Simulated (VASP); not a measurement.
Tl, 1 atom in the cell. The cell holds a sublattice, 1 atom: a = 3.992 Å, b = 3.992 Å, c = 3.992 Å, α = 90.00°, β = 90.00°, γ = 90.00°. 

- Program: VASP 6.6.1
- Task: single point
- Functional: PBE
- Potentials or basis: VASP PAW PBE potentials, release 64 (Tl_d)
- Cutoff: 400 eV
- k mesh: 8 × 8 × 8
- Occupations: gaussian, width 0.1 eV
- Spin: no spin polarisation
- Dipole correction: no
- Further INCAR settings: ALGO = Normal; EDIFF = 1e-06; NBANDS = 12

Potentials or basis: VASP PAW PBE potentials, release 64 (Tl_d).

Launch:

```bash
$ cat potpaw_PBE.64/Tl_d/POTCAR > POTCAR
$ mpirun -np 1 vasp_std > vasp.out
```

Hardware: 1 thread of Intel(R) Xeon(R) Platinum 8259CL CPU @ 2.50GHz (Skylake/Cascade Lake), with other jobs on the host.

Q: Estimate the wall time of this run.

A: It took 15 s on 1 thread of Intel(R) Xeon(R) Platinum 8259CL CPU @ 2.50GHz (Skylake/Cascade Lake) (shared host), peak memory 0.16 GiB. Counts: scf iterations 11, k points 35.
